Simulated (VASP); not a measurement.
A run of VASP 6.6.1 is set up as follows.

Contents of INCAR:

```
PREC     = Accurate       # precision mode
ENCUT    = 520            # plane-wave cutoff, eV
EDIFF    = 1E-6           # SCF threshold, eV
ISMEAR   = 0              # smearing method
SIGMA    = 0.005          # smearing width, eV
LREAL    = False          # projectors in reciprocal space
LASPH    = True           # aspherical terms in the spheres
NELM     = 200            # most SCF steps
ALGO     = Normal         # electronic algorithm
ISIF     = 2              # what is computed and relaxed
LWAVE    = False          # write WAVECAR
LCHARG   = False          # write CHGCAR
ISPIN    = 2              # spin polarisation
MAGMOM   = 3              # initial moments
LORBIT   = 11             # projections on sites
GGA      = PE             # functional
NBANDS   = 12             # bands
GGA_COMPAT= False        
NELMDL   = -8
```

File KPOINTS:

```
regular mesh
0
Gamma
  1 1 1
```

Contents of POSCAR:

```
N
1.0
   11.0000000000      0.0000000000      0.0000000000
    0.0000000000     11.5000000000      0.0000000000
    0.0000000000      0.0000000000     12.0000000000
N
1
Direct
    0.5000000000      0.5000000000      0.5000000000
```

Potentials or basis: VASP PAW PBE potentials, release 64 (N).

Command:

```sh
$ cat potpaw_PBE.64/N/POTCAR > POTCAR
$ mpirun -np 1 vasp_gam > vasp.out
```

(1) Predict the site moments.

(2) Estimate the net moment.

(3) Predict the gap between the frontier levels.

## Answers

(1) N +1.95 μB.

(2) 3.00 μB per cell.

(3) 4.17 eV.

The PBE single point behind this took 3.7 min of wall time on one MPI rank of Intel Xeon Platinum 8259CL (Skylake/Cascade Lake). The host was shared, so the time is rough.
